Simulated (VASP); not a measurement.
# Ge in VASP: single point with revPBE+D3(BJ)

Aim: the single point of Ge with revPBE+D3(BJ).

Everything below comes from runs of VASP 6.6.1. Logs are shortened: lines on timing, memory, paths and dates and some standing lists are left out, and cuts for length are marked.

### 1 The cell of the first run

The cell holds a sheet with vacuum, 2 atoms: a = 4.026 Å, b = 4.026 Å, c = 25.160 Å, α = 90.00°, β = 90.00°, γ = 120.00°.

### 2 Single point, revPBE+D3(BJ)

The input, INCAR:

```
PREC = Accurate ; ENCUT = 410
EDIFF = 1E-6 ; ISMEAR = 0
SIGMA = 0.03 ; LREAL = F
LASPH = T ; NELM = 120
ALGO = Normal ; ISIF = 2
LWAVE = F ; LCHARG = T
LDIPOL = T ; IDIPOL = 3
DIPOL = 0.5 0.5 0.292 ; GGA = RE
IVDW = 12 ; LELF = T
LVHAR = T ; LVACPOTAV = T
NBANDS = 21 ; GGA_COMPAT = F
NELMDL = -8
```

The input, KPOINTS:

```
Automatic mesh
0
Gamma
  12 12 1
```

The input, POSCAR:

```
Ge
1.0
    4.0255251591      0.0000000000      0.0000000000
   -2.0127625795      3.4862070513      0.0000000000
    0.0000000000      0.0000000000     25.1599999975
Ge
2
Direct
    0.3333333333      0.6666666667      0.2778106074
    0.6666666667      0.3333333333      0.3056552114
```

Potentials or basis: VASP PAW PBE potentials, release 64 (Ge_d).

On the command line:

```console
cat potpaw_PBE.64/Ge_d/POTCAR > POTCAR
mpirun -np 1 vasp_std > vasp.out
```

OUTCAR:

```text
PREC = Accurate
   ENCUT = 410
   EDIFF = 1E-6
   ISMEAR = 0
   LREAL = F
   LASPH = T
   NELM = 120
   ISIF = 2
   GGA = RE
   IVDW = 12
   NELMDL = -8
 IVDW          = 12

 ion  position               nearest neighbor table
   1  0.333  0.667  0.278-   2 2.43   2 2.43   2 2.43
   2  0.667  0.333  0.306-   1 2.43   1 2.43   1 2.43

  LATTYP: Found a hexagonal cell.
 ALAT       =     4.0255251591
 C/A-ratio  =     6.2501161968

  Lattice vectors:

 A1 = (   4.0255251591,   0.0000000000,   0.0000000000)
 A2 = (  -2.0127625795,   3.4862070513,   0.0000000000)
 A3 = (   0.0000000000,   0.0000000000,  25.1599999975)

Analysis of symmetry for initial positions (statically):
=====================================================================
 Subroutine PRICEL returns:
 Original cell was already a primitive cell.

 Routine SETGRP: Setting up the symmetry group for a
 hexagonal supercell.

 Subroutine GETGRP returns: Found 12 space group operations
 (whereof  6 operations were pure point group operations)
 out of a pool of 24 trial point group operations.

The static configuration has the point symmetry C_3v.
 The point group associated with its full space group is D_3d.

Analysis of symmetry for dynamics (positions and initial velocities):
=====================================================================
 Subroutine PRICEL returns:
 Original cell was already a primitive cell.

 Routine SETGRP: Setting up the symmetry group for a
 hexagonal supercell.

 Subroutine GETGRP returns: Found 12 space group operations
 (whereof  6 operations were pure point group operations)
 out of a pool of 24 trial point group operations.

The dynamic configuration has the point symmetry C_3v.
 The point group associated with its full space group is D_3d.

 Subroutine INISYM returns: Found 12 space group operations
 (whereof  6 operations are pure point group operations),
 and found     1 'primitive' translations

----------------------------------------------------------------------------------------

                                     Primitive cell

  volume of cell :     353.0908

  direct lattice vectors                    reciprocal lattice vectors
     4.025525159  0.000000000  0.000000000     0.248414793  0.143422348  0.000000000
    -2.012762579  3.486207051  0.000000000     0.000000000  0.286844695  0.000000000
     0.000000000  0.000000000 25.159999998     0.000000000  0.000000000  0.039745628

  length of vectors
[... 78 lines left out ...]
   EDIFFG = 0.1E-04   stopping-criterion for IOM
   NSW    =      0    number of steps for IOM
   IBRION =     -1    ionic relax: 0-MD 1-quasi-New 2-CG
   NFREE  =      0    steps in history (QN), initial steepest desc. (CG)
   ISIF   =      2    stress and relaxation
   ISYM   =      2    0-nonsym 1-usesym 2-fastsym
   POTIM  = 0.5000    time-step for ionic-motion
   TEBEG  =    0.0;   TEEND  =   0.0 temperature during run
   PSTRESS=    0.0 pullay stress
   NELECT =      28.0000    total number of electrons
   NUPDOWN=      -1.0000    fix difference up-down
   EMIN   =  10.00;   EMAX   =-10.00  energy-range for DOS
   EFERMI =   0.00;   METHOD = LEGACY
   ISMEAR =     0;   SIGMA  =   0.03  broadening in eV -4-tet -1-fermi 0-gaus
   EFERMI_NEDOS =   21; number of points for ismear=-14 and -15
   IALGO  =     38    algorithm
   IMIX   =      4    mixing-type and parameters
     AMIX     =   0.40;   BMIX     =  1.00
     AMIX_MAG =   1.60;   BMIX_MAG =  1.00
  volume/ion in A,a.u.               =     176.55      1191.39
  Fermi-wavevector in a.u.,A,eV,Ry     =   0.703340  1.329120  6.730630  0.494687
  Thomas-Fermi vector in A             =   1.788284
   LORBIT       =      0    0 simple, 1 ext, 2 COOP (PROOUT), +10 PAW based schemes
   GGA     = RE    functional components
   LHFCALC =     F    Hartree Fock is set to
   AEXX    =    0.0000 exact exchange contribution
   IVDW    =    12    specifies the selected vdW correction
   LEPSILON=     F    determine dielectric tensor
   LRPA    =     F    only Hartree local field effects (RPA)
 non-spin polarized calculation
 Gauss-broadening in eV      SIGMA  =   0.03
  energy-cutoff  :      410.00
  volume of cell :      353.09
 maximum number of plane-waves:      6719
 NGX is ok and might be reduce to    28

 dipolmoment           0.000000      0.000000     -0.000002 electrons x Angstroem

 number of electron      27.9999990 magnetization

 dipolmoment           0.000000      0.000000      0.000000 electrons x Angstroem

 Free energy of the ion-electron system (eV)
  ---------------------------------------------------
  ext. energy  EPLUGINS =         0.00000000
  ---------------------------------------------------
  free energy    TOTEN  =        -7.61888307 eV

  energy without entropy =       -7.61841291  energy(sigma->0) =       -7.61864799

 E-fermi :  -3.2077     XC(G=0):  -1.8266

 val. band max:       -3.2077146012   @ k =   0.3333   0.3333   0.0000
 cond. band min:      -3.2077129901   @ k =   0.3333   0.3333   0.0000
 fundamental gap:      0.0000016112
 Fermi energy:        -3.2077137956

 k-point     1 :       0.0000    0.0000    0.0000
  band No.  band energies     occupation
      1     -27.7053      2.00000
      2     -27.7053      2.00000
      3     -27.6552      2.00000
      4     -27.6552      2.00000
      5     -27.6530      2.00000
      6     -27.5916      2.00000
[... 445 lines left out ...]
     20       3.6939      0.00000
     21       3.9457      0.00000

------------------------ aborting loop because EDIFF is reached ----------------------------------------

 Edisp (eV)   -0.61157

 E8    (eV) :    -0.4490

  FORCE on cell =-STRESS in cart. coord.  units (eV):
  Direction    XX          YY          ZZ          XY          YZ          ZX
  --------------------------------------------------------------------------------------
  -------------------------------------------------------------------------------------
  Total      -0.13656    -0.13656    -0.11982    -0.00000     0.00000    -0.00000
  in kB      -0.61964    -0.61964    -0.54369    -0.00000     0.00000    -0.00000
  external pressure =       -0.59 kB  Pullay stress =        0.00 kB

 VOLUME and BASIS-vectors are now :
 -----------------------------------------------------------------------------
  energy-cutoff  :      410.00
  volume of cell :      353.09
      direct lattice vectors                 reciprocal lattice vectors
     4.025525159  0.000000000  0.000000000     0.248414793  0.143422348  0.000000000
    -2.012762579  3.486207051  0.000000000     0.000000000  0.286844695  0.000000000
     0.000000000  0.000000000 25.159999998     0.000000000  0.000000000  0.039745628

 POSITION                                       TOTAL-FORCE (eV/Angst)
 -----------------------------------------------------------------------------------
     -0.00000      2.32414      6.98971        -0.000000      0.000000      0.002349
      2.01276      1.16207      7.69029         0.000000      0.000000     -0.002349
 -----------------------------------------------------------------------------------
    total drift:                               -0.000000      0.000000     -0.000011

  FREE ENERGIE OF THE ION-ELECTRON SYSTEM (eV)
  ---------------------------------------------------
  free  energy   TOTEN  =        -8.2304485211 eV

  energy  without entropy=       -8.2299783631  energy(sigma->0) =       -8.23021344

 vacuum level on the upper side and lower side of the slab         1.169         1.169
```

OSZICAR:

```text
N       E                     dE             d eps       ncg     rms          rms(c)
DAV:   1     0.147680924090E+03    0.14768E+03   -0.12994E+04   950   0.120E+03
DAV:   2     0.862298111818E+01   -0.13906E+03   -0.13598E+03  1077   0.249E+02
DAV:   3    -0.707563856903E+01   -0.15699E+02   -0.15626E+02  1037   0.105E+02
DAV:   4    -0.773858053332E+01   -0.66294E+00   -0.66254E+00  1019   0.252E+01
[... 15 lines left out ...]
DAV:  20    -0.761886004655E+01   -0.97191E-05   -0.40616E-07   884   0.105E-02    0.484E-04
DAV:  21    -0.761887861109E+01   -0.18565E-04   -0.10439E-06   719   0.368E-03    0.293E-04
DAV:  22    -0.761888117820E+01   -0.25671E-05   -0.50243E-08   780   0.220E-03    0.157E-04
DAV:  23    -0.761888289376E+01   -0.17156E-05   -0.48894E-08   709   0.106E-03    0.640E-05
DAV:  24    -0.761888306677E+01   -0.17301E-06   -0.39487E-09   693   0.599E-04
   1 F= -.82304485E+01 E0= -.82302134E+01  d E =-.470158E-03
```

stdout:

```text
POSCAR found type information on POSCAR Ge
 POSCAR found :  1 types and       2 ions
 scaLAPACK will be used
 -----------------------------------------------------------------------------
|                                                                             |
[... 23 lines left out ...]
|     field-free region was found. Please increase the size of  your cell     |
|     in the dimension of the dipole correction to obtain accurate            |
|     workfunction values.                                                    |
|                                                                             |
 -----------------------------------------------------------------------------
```

It took 3 min on 1 thread of Intel Xeon (Emerald Rapids), shared host; peak memory 0.38 GiB.

Results:

| Quantity | Value |
| --- | --- |
| Free energy | -8.2304 eV |
| Band gap on the k mesh | zero (filled and empty bands touch) |
| Dispersion energy per atom | -0.306 eV |

Forces on the atoms (eV/Å):
```
Ge   0.000  0.000  0.002
Ge   0.000  0.000 -0.002
```

Caveat: the PAW data sets were made with another functional, which shifts forces and pressure a little.
